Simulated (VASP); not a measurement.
# Sn8BO16 (a cell with a defect) in VASP: notebook

Sn8BO16 (a cell with a defect) is run at these levels: PBE, LDA; tasks: single point.

Program: VASP 6.6.1. These are calculated values, not measurements. Logs are shortened: lines on timing, memory, paths and dates and some standing lists are left out, and cuts for length are marked.

### Step 1. The cell of the first run

The cell holds a defect, 25 atoms: a = 6.827 Å, b = 6.827 Å, c = 6.476 Å, α = 90.00°, β = 90.00°, γ = 90.00°.

### Step 2. Single point, PBE, collinear spin

File INCAR:

```
SYSTEM = Sn8BO16
ALGO = Normal
EDIFF = 1E-6
ENCUT = 520
GGA = PE
GGA_COMPAT = .FALSE.
ISIF = 2
ISMEAR = -1
ISPIN = 2
LASPH = .TRUE.
LCHARG = .TRUE.
LELF = .TRUE.
LORBIT = 11
LREAL = .FALSE.
LVHAR = .TRUE.
LWAVE = .FALSE.
MAGMOM = 0.02 0.03 0.02 0.02 0.03 0.03 0.03 0.03 0.02 0.02 0.02 0.02 0.02 0.02 0.02 0.02 0.02 0.02 0.02 0.02 0.02 0.02 0.02 0.02 0
NBANDS = 128
NELECT = 209.0
NELM = 200
NUPDOWN = 1.0
PREC = Accurate
SIGMA = 0.01
```

File KPOINTS:

```
k-points
0
G
  1 1 1
  0 0 0
```

File POSCAR:

```
Sn8BO16
1.0
    4.8274600320      4.8274600320      0.0000000000
   -4.8274600320      4.8274600320      0.0000000000
    0.0000000000      0.0000000000      6.4759066843
Sn O B
8 16 1
Direct
   -0.0169246751      0.5116576107      0.2603200297
    0.5178457066     -0.0144171330      0.2616925107
   -0.0132178328     -0.0188151477     -0.0138413273
    0.5123227273      0.5162147070     -0.0124943970
   -0.0126179560      0.4810640066      0.7452578048
    0.5112630463      0.0170960563      0.7465911154
    0.0180701883     -0.0122550387      0.5014255259
    0.4818621854      0.5109301155      0.5025937136
    0.0075297525      0.8089063791      0.2424514484
    0.4385785668      0.2929052083      0.2343241573
    0.0611179100      0.2028743899      0.2362417895
    0.4921407971      0.6883772895      0.2440168760
    0.2938902422      0.0599381492      0.0104944468
    0.8095884106      0.4906763718      0.0043650569
    0.2041693640      0.4375224461      0.0133273050
    0.6897576163      0.0060479576      0.0049054360
    0.0093702649      0.7868582273      0.7501742884
    0.5047363036      0.3179638679      0.7455549346
   -0.0041946683      0.1807548029      0.7457835853
    0.4894836404      0.7115426241      0.7531756911
    0.3188427977     -0.0050231511      0.5025784094
    0.7873932960      0.4897487452      0.4947733145
    0.1816252632      0.5038382032      0.5025220665
    0.7123112333      0.0102800147      0.4973641600
    0.2501270932      0.2479949573      0.1235920086
```

Potentials or basis: VASP PAW PBE potentials, release 64 (Sn_d, O, B).

The run is started by

```sh
cat potpaw_PBE.64/Sn_d/POTCAR potpaw_PBE.64/O/POTCAR potpaw_PBE.64/B/POTCAR > POTCAR
mpirun -np 1 vasp_gam > vasp.out
```

OUTCAR:

```text
SYSTEM = Sn8BO16
   EDIFF = 1E-6
   ENCUT = 520
   GGA = PE
   ISIF = 2
   ISMEAR = -1
   ISPIN = 2
   LASPH = .TRUE.
   LORBIT = 11
   LREAL = .FALSE.
   NELECT = 209.0
   NELM = 200
   NUPDOWN = 1.0
   PREC = Accurate

 ion  position               nearest neighbor table
   1  0.983  0.512  0.260-  22 2.03   9 2.04  14 2.04  23 2.07  11 2.18  15 2.26  25 2.71   5 3.15
                             5 3.34   7 3.61   3 3.66   4 3.67   8 3.75
   2  0.518  0.986  0.262-  24 2.03  12 2.04  16 2.04  21 2.07  10 2.17  13 2.29  25 2.71   6 3.15
                             6 3.34   8 3.60   4 3.66   3 3.67   7 3.75   7 3.75
   3  0.987  0.981  0.986-  17 2.03  16 2.04   9 2.04  19 2.07  13 2.17  11 2.27  25 2.71   7 3.15
                             7 3.34   6 3.61   1 3.66   2 3.67   5 3.75   5 3.75
   4  0.512  0.516  0.988-  20 2.03  12 2.04  14 2.04  18 2.07  15 2.18  10 2.27  25 2.71   8 3.15
                             8 3.34   5 3.61   2 3.66   1 3.67   6 3.75
   5  0.987  0.481  0.745-  19 2.05  23 2.06  14 2.07  17 2.09  22 2.12  15 2.30   1 3.15   1 3.34
                             4 3.61   7 3.73   8 3.73   3 3.75   3 3.75
   6  0.511  0.017  0.747-  18 2.05  21 2.06  16 2.07  20 2.09  24 2.12  13 2.28   2 3.15   2 3.34
                             3 3.61   7 3.73   8 3.73   4 3.75
   7  0.018  0.988  0.501-  21 2.05  19 2.06   9 2.08  24 2.09  17 2.12  11 2.28   3 3.15   3 3.34
                             1 3.61   5 3.73   6 3.73   2 3.75   2 3.75
   8  0.482  0.511  0.503-  23 2.05  18 2.06  12 2.07  22 2.09  20 2.12  10 2.31   4 3.15   4 3.34
                             2 3.60   6 3.73   5 3.73   1 3.75
   9  0.008  0.809  0.242-   3 2.04   1 2.04   7 2.08
  10  0.439  0.293  0.234-  25 1.50   2 2.17   4 2.27   8 2.31
  11  0.061  0.203  0.236-  25 1.51   1 2.18   3 2.27   7 2.28
  12  0.492  0.688  0.244-   4 2.04   2 2.04   8 2.07
  13  0.294  0.060  0.010-  25 1.51   3 2.17   6 2.28   2 2.29
  14  0.810  0.491  0.004-   4 2.04   1 2.04   5 2.07
  15  0.204  0.438  0.013-  25 1.51   4 2.18   1 2.26   5 2.30
  16  0.690  0.006  0.005-   3 2.04   2 2.04   6 2.07
  17  0.009  0.787  0.750-   3 2.03   5 2.09   7 2.12
  18  0.505  0.318  0.746-   6 2.05   8 2.06   4 2.07
  19  0.996  0.181  0.746-   5 2.05   7 2.06   3 2.07
  20  0.489  0.712  0.753-   4 2.03   6 2.09   8 2.12
  21  0.319  0.995  0.503-   7 2.05   6 2.06   2 2.07
  22  0.787  0.490  0.495-   1 2.03   8 2.09   5 2.12
  23  0.182  0.504  0.503-   8 2.05   5 2.06   1 2.07
  24  0.712  0.010  0.497-   2 2.03   7 2.09   6 2.12
  25  0.250  0.248  0.124-  10 1.50  13 1.51  15 1.51  11 1.51   4 2.71   3 2.71   1 2.71   2 2.71

  LATTYP: Found a simple tetragonal cell.
 ALAT       =     6.8270594491
 C/A-ratio  =     0.9485645661

  Lattice vectors:

 A1 = (   4.8274600320,   4.8274600320,   0.0000000000)
 A2 = (  -4.8274600320,   4.8274600320,   0.0000000000)
 A3 = (   0.0000000000,   0.0000000000,   6.4759066843)

Analysis of symmetry for initial positions (statically):
=====================================================================
 Subroutine PRICEL returns:
 Original cell was already a primitive cell.

 Routine SETGRP: Setting up the symmetry group for a
 simple tetragonal supercell.

 Subroutine GETGRP returns: Found  1 space group operations
 (whereof  1 operations were pure point group operations)
 out of a pool of 16 trial point group operations.

The static configuration has the point symmetry C_1 .

Analysis of symmetry for dynamics (positions and initial velocities):
=====================================================================
 Subroutine PRICEL returns:
 Original cell was already a primitive cell.

 Routine SETGRP: Setting up the symmetry group for a
 simple tetragonal supercell.

 Subroutine GETGRP returns: Found  1 space group operations
 (whereof  1 operations were pure point group operations)
 out of a pool of 16 trial point group operations.

The dynamic configuration has the point symmetry C_1 .

Analysis of structural, dynamic, and magnetic symmetry:
=====================================================================
 Subroutine PRICEL returns:
 Original cell was already a primitive cell.

 Routine SETGRP: Setting up the symmetry group for a
 simple tetragonal supercell.

 Subroutine GETGRP returns: Found  1 space group operations
 (whereof  1 operations were pure point group operations)
 out of a pool of 16 trial point group operations.

The overall configuration has the point symmetry C_1 .

 Subroutine INISYM returns: Found  1 space group operations
[... 109 lines left out ...]
 SYSTEM =  Sn8BO16
   PREC   = accura    normal or accurate (medium, high low for compatibility)
   ISTART =      0    job   : 0-new  1-cont  2-samecut
   ICHARG =      2    charge: 1-file 2-atom 10-const
   ISPIN  =      2    spin polarized calculation?
   LNONCOLLINEAR =      F non collinear calculations
   LSORBIT =      F    spin-orbit coupling
   LASPH  =      T    aspherical Exc in radial PAW
   ENCUT  =  520.0 eV  38.22 Ry    6.18 a.u.  12.69 12.69 12.04*2*pi/ulx,y,z
   NELM   =    200;   NELMIN=  2; NELMDL= -5     # of ELM steps
   EDIFF  = 0.1E-05   stopping-criterion for ELM
   LREAL  =      F    real-space projection
   EDIFFG = 0.1E-04   stopping-criterion for IOM
   NSW    =      0    number of steps for IOM
   IBRION =     -1    ionic relax: 0-MD 1-quasi-New 2-CG
   NFREE  =      0    steps in history (QN), initial steepest desc. (CG)
   ISIF   =      2    stress and relaxation
   ISYM   =      2    0-nonsym 1-usesym 2-fastsym
   POTIM  = 0.5000    time-step for ionic-motion
   TEBEG  =    0.0;   TEEND  =   0.0 temperature during run
   PSTRESS=    0.0 pullay stress
   NELECT =     209.0000    total number of electrons
   NUPDOWN=       1.0000    fix difference up-down
   EMIN   =  10.00;   EMAX   =-10.00  energy-range for DOS
   EFERMI =   0.00;   METHOD = LEGACY
   ISMEAR =    -1;   SIGMA  =   0.01  broadening in eV -4-tet -1-fermi 0-gaus
   EFERMI_NEDOS =   21; number of points for ismear=-14 and -15
   IALGO  =     38    algorithm
   IMIX   =      4    mixing-type and parameters
     AMIX     =   0.40;   BMIX     =  1.00
     AMIX_MAG =   1.60;   BMIX_MAG =  1.00
  volume/ion in A,a.u.               =      12.07        81.48
  Fermi-wavevector in a.u.,A,eV,Ry     =   1.448330  2.736947 28.540405  2.097661
  Thomas-Fermi vector in A             =   2.566183
   LORBIT       =     11    0 simple, 1 ext, 2 COOP (PROOUT), +10 PAW based schemes
   GGA     = PE    functional components
   LHFCALC =     F    Hartree Fock is set to
   AEXX    =    0.0000 exact exchange contribution
   IVDW    =     0    specifies the selected vdW correction
   LEPSILON=     F    determine dielectric tensor
   LRPA    =     F    only Hartree local field effects (RPA)
 spin polarized calculation
  energy-cutoff  :      520.00
  volume of cell :      301.83
 maximum number of plane-waves:      4061
 NGX is ok and might be reduce to    50

 number of electron     209.0000029 magnetization       1.0000019

 Free energy of the ion-electron system (eV)
  ---------------------------------------------------
  ext. energy  EPLUGINS =         0.00000000
  ---------------------------------------------------
  free energy    TOTEN  =      -170.72328137 eV

  energy without entropy =     -170.72328137  energy(sigma->0) =     -170.72328137

 E-fermi :   5.8332     XC(G=0): -10.9832

 val. band max:        6.3246241792   @ k =   0.0000   0.0000   0.0000
 cond. band min:       6.4322580420   @ k =   0.0000   0.0000   0.0000
 fundamental gap:      0.1076338629
 Fermi energy:         6.6390925795

 spin component 1

 k-point     1 :       0.0000    0.0000    0.0000
  band No.  band energies     occupation
      1     -15.1693      1.00000
      2     -15.0103      1.00000
      3     -15.0037      1.00000
      4     -14.9994      1.00000
      5     -14.8025      1.00000
      6     -14.7519      1.00000
[... 108 lines left out ...]
    115      12.5315      0.00000
    116      12.6748      0.00000
 Fermi energy:         5.8331899414

 spin component 2

 k-point     1 :       0.0000    0.0000    0.0000
  band No.  band energies     occupation
      1     -15.1453      1.00000
      2     -14.9859      1.00000
      3     -14.9798      1.00000
      4     -14.9752      1.00000
      5     -14.7787      1.00000
      6     -14.7278      1.00000
[... 108 lines left out ...]
    115      12.6246      0.00000
    116      12.7709      0.00000
 [bands above 116 left out]

------------------------ aborting loop because EDIFF is reached ----------------------------------------

  FORCE on cell =-STRESS in cart. coord.  units (eV):
  Direction    XX          YY          ZZ          XY          YZ          ZX
  --------------------------------------------------------------------------------------
  -------------------------------------------------------------------------------------
  Total      -12.9217696    -12.9066463     -9.2873094      0.0050345     -0.0123894      0.2602837
  in kB      -68.5906036    -68.5103266    -49.2983684      0.0267237     -0.0657649      1.3816231
  external PRESSURE =     -62.1330995 kB  Pullay stress =       0.0000000 kB

 VOLUME and BASIS-vectors are now :
 -----------------------------------------------------------------------------
  energy-cutoff  :      520.00
  volume of cell :      301.83
      direct lattice vectors                 reciprocal lattice vectors
     4.827460032  4.827460032  0.000000000     0.103574136  0.103574136  0.000000000
    -4.827460032  4.827460032  0.000000000    -0.103574136  0.103574136  0.000000000
     0.000000000  0.000000000  6.475906684     0.000000000  0.000000000  0.154418531

 POSITION                                       TOTAL-FORCE (eV/Angst)
 -----------------------------------------------------------------------------------
      2.27575      7.21576      1.68581         0.071987      0.038751      0.100624
     -2.25798      7.25774      1.69470        -0.086592     -0.021815      0.098047
      0.02702      9.50028      6.38627        -0.044695      0.073246     -0.100466
     -0.01879      4.96522      6.39499         0.071152     -0.071902     -0.105861
      2.44423      7.08886      4.82622        -0.089479      0.121633     -0.098691
      2.38557      2.55063      4.83485         0.069751     -0.112542     -0.104086
[... 17 lines left out ...]
      3.38903      3.48828      3.22088         0.113675      0.015238     -0.059371
      0.01029      2.40466      0.80037        -0.066093     -0.045982      0.005101
 -----------------------------------------------------------------------------------
    total drift:                               -0.000501     -0.000211      0.001160

  FREE ENERGIE OF THE ION-ELECTRON SYSTEM (eV)
  ---------------------------------------------------
  free  energy   TOTEN  =      -170.7232813656 eV

  energy  without entropy=     -170.7232813656  energy(sigma->0) =     -170.72328137

 total charge

# of ion       s       p       d       tot
------------------------------------------
    1        0.894   1.036  10.309  12.239
    2        0.896   1.034  10.307  12.237
    3        0.894   1.038  10.310  12.243
    4        0.894   1.038  10.310  12.242
    5        0.870   0.994  10.283  12.148
    6        0.869   0.998  10.286  12.153
[... 17 lines left out ...]
   24        1.563   3.471   0.000   5.034
   25        0.645   1.268   0.000   1.912
--------------------------------------------------
tot         32.739  65.213  82.374 180.326

 magnetization (x)

# of ion       s       p       d       tot
------------------------------------------
    1        0.062   0.004   0.001   0.067
    2        0.063   0.004   0.001   0.068
    3        0.062   0.004   0.001   0.067
    4        0.063   0.004   0.001   0.067
    5        0.073   0.004   0.001   0.079
    6        0.073   0.004   0.001   0.078
[... 17 lines left out ...]
   24        0.014  -0.000   0.000   0.014
   25        0.006  -0.000   0.000   0.006
--------------------------------------------------
tot          0.804   0.045   0.009   0.857
```

Run time: 5.1 min. Hardware: 1 thread of Intel Xeon (Emerald Rapids), shared host; peak memory 0.45 GiB.

Results:

```yaml
Free_energy: -170.7233 eV
Largest_force: 0.249 eV/Å
Net_moment: 1.00 μB per cell
Site_moments: Sn +0.07, +0.08 (each value once); O +0.02, +0.01 (each value once); B +0.01 μB
Valence_electrons_inside_the_program's_atomic_spheres: Sn 12.24, 12.15 (each value once); O 5.05, 5.08, 5.03, 5.04 (each value once); B 1.91
```

Forces in eV/Å, atoms in the order of the input:
```
Sn   0.072  0.039  0.101
Sn  -0.087 -0.022  0.098
Sn  -0.045  0.073 -0.100
Sn   0.071 -0.072 -0.106
Sn  -0.089  0.122 -0.099
Sn   0.070 -0.113 -0.104
Sn  -0.125 -0.085  0.086
Sn   0.124  0.085  0.117
O   -0.210  0.074  0.067
O   -0.122  0.019  0.094
O    0.137  0.061 -0.007
O    0.185 -0.053  0.015
O    0.037  0.180  0.043
O    0.078  0.235 -0.023
O    0.021 -0.126 -0.088
O   -0.091 -0.225 -0.020
O    0.044 -0.125  0.055
O   -0.031  0.160 -0.067
O    0.041 -0.191 -0.142
O   -0.033  0.093 -0.071
O    0.179  0.018  0.075
O   -0.083 -0.035  0.059
O   -0.191 -0.082  0.072
O    0.114  0.015 -0.059
B   -0.066 -0.046  0.005
```

Caveat: the k points lie up to 0.97 Å⁻¹ apart, too coarse for converged energies, forces and pressures; the cell carries a net charge on a neutralising background, which shifts energy and pressure; the cell is charged against a uniform background, so pressure and absolute levels hang on convention; spin-orbit coupling is left out, which moves the levels of the heavy elements; the total moment is fixed, so each spin has its own Fermi level and the state may be an excited one.

### Step 3. Single point, LDA

File INCAR:

```
SYSTEM = Sn8BO16
ALGO = Normal ; EDIFF = 1E-6
ENCUT = 520 ; GGA_COMPAT = .False.
ISIF = 2 ; ISMEAR = -1
LASPH = .True. ; LCHARG = .False.
LREAL = .False. ; LWAVE = .False.
NBANDS = 124 ; NELECT = 208.0
NELM = 120 ; PREC = Accurate
SIGMA = 0.01
```

File KPOINTS:

```
Automatic mesh
0
Gamma
  1 1 1
  0.25 0.25 0.25
```

File POSCAR:

```
Sn8BO16
1.0
    4.8274600320      4.8274600320      0.0000000000
   -4.8274600320      4.8274600320      0.0000000000
    0.0000000000      0.0000000000      6.4759066843
Sn O B
8 16 1
Direct
   -0.0145380252      0.5156986297      0.2618142453
    0.5187231478     -0.0111492177      0.2614269796
   -0.0113149512     -0.0156022154     -0.0115547974
    0.5152077740      0.5200924608     -0.0117039017
   -0.0098364012      0.4845632977      0.7465996390
    0.5137794437      0.0198115738      0.7464332621
    0.0200809290     -0.0086971758      0.5034177843
    0.4845073135      0.5128727359      0.5033043229
    0.0111702308      0.8133990400      0.2454396937
    0.4413629338      0.2980057258      0.2356732808
    0.0618408195      0.2056358018      0.2355516662
    0.4927359318      0.6909402861      0.2448687778
    0.2983554649      0.0627927133      0.0133109006
    0.8134404623      0.4963470673      0.0055522717
    0.2057920751      0.4411271094      0.0132117807
    0.6907958630      0.0051806631      0.0046852771
    0.0139951781      0.7908007552      0.7525158807
    0.5093563517      0.3215055838      0.7474147524
   -0.0025822642      0.1833818556      0.7473454721
    0.4897571341      0.7135000629      0.7525194179
    0.3213622943      0.0010500783      0.5033529051
    0.7907046707      0.4954233739      0.4967965314
    0.1832112375      0.5036892972      0.5032310216
    0.7135204538      0.0132426811      0.4966051141
    0.2516328825      0.2521374027      0.1242631204
```

Potentials or basis: VASP PAW LDA potentials, release 64 (Sn_d, O, B).

The run is started by

```sh
cat potpaw_LDA.64/Sn_d/POTCAR potpaw_LDA.64/O/POTCAR potpaw_LDA.64/B/POTCAR > POTCAR
mpirun -np 1 vasp_std > vasp.out
```

It took 4.5 min on 1 thread of Intel Xeon 8481C, shared host; peak memory 0.34 GiB.

Results (log left out):

```
Free energy   : -199.7733 eV
Largest force : 0.241 eV/Å
```

Forces on the atoms (eV/Å):
```
Sn  -0.026  0.014  0.016
Sn   0.046 -0.003  0.048
Sn   0.015 -0.005 -0.056
Sn   0.024  0.021 -0.036
Sn  -0.017  0.003 -0.031
Sn   0.013  0.022 -0.027
Sn   0.002 -0.026  0.050
Sn  -0.053  0.010  0.035
O   -0.102  0.020 -0.014
O   -0.119 -0.091 -0.125
O    0.115  0.165 -0.133
O    0.094 -0.012  0.042
O   -0.135  0.091  0.120
O    0.012  0.086 -0.019
O    0.105 -0.087  0.125
O   -0.071 -0.069  0.011
O   -0.111  0.032  0.016
O   -0.083 -0.001  0.019
O    0.092 -0.075  0.021
O    0.102 -0.018 -0.013
O    0.051  0.035 -0.043
O    0.084  0.060  0.013
O   -0.063 -0.076 -0.019
O   -0.019 -0.103 -0.017
B    0.042  0.007  0.016
```

Levels at points of the mesh, in eV from the Fermi level:
```csv
k point,band 101,band 102,band 103,band 104,band 105,band 106,band 107,band 108
"(0.25, 0.25, 0.25)",-0.61,-0.51,-0.46,-0.33,2.46,3.99,4.08,4.52
```

Caveat: the cell carries a net charge on a neutralising background, which shifts energy and pressure; the cell is charged against a uniform background, so pressure and absolute levels hang on convention; spin-orbit coupling is left out, which moves the levels of the heavy elements.

[end of part 1 of 2]
